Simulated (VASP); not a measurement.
## Mg2SO: G0W0 quasiparticle levels with PBE

The system is Mg2SO.

```
CELL_PARAMETERS angstrom
1.66996 0.96415 5.49749
-1.66996 0.96415 5.49749
0.00000 -1.92831 5.49749
ATOMIC_POSITIONS crystal
O 0.00000 0.00000 0.00000
S 0.50000 0.50000 0.50000
Mg 0.26166 0.26166 0.26166
Mg 0.73834 0.73834 0.73834
```

```yaml
Program: VASP 6.6.1
Task: G0W0 quasiparticle levels
Functional: PBE
Potentials_or_basis: VASP PAW PBE potentials, release 64 (O_GW, S_GW, Mg_GW)
Cutoff: 500 eV
k_mesh: 4 × 4 × 4
Occupations: gaussian, width 0.01 eV
Spin: no spin polarisation
Dipole_correction: no
GW_scheme: G0W0
GW_iterations: 1
Cutoff_of_the_response_function: 150
Frequency_points: 96
Empty_bands: 221
Further_INCAR_settings: ALGO = EVGW0; EDIFF = 1e-08; NBANDS = 229
```

```yaml
Quasiparticle_gap: 2.68 eV
Least_direct_quasiparticle_gap: 2.68 eV
Band_gap_of_the_starting_levels_on_the_mesh: 0.95 eV
Least_direct_gap_of_the_starting_levels_on_the_mesh: 0.95 eV
```

Run time: 11 min on 1 thread of Intel(R) Xeon(R) 6975P-C (Granite Rapids) (shared host), peak memory 0.8 GiB.

Caveat: the k points lie up to 0.55 Å⁻¹ apart; bands, screening cutoff and mesh are small and nothing is extrapolated, so the quasiparticle values aren't converged.
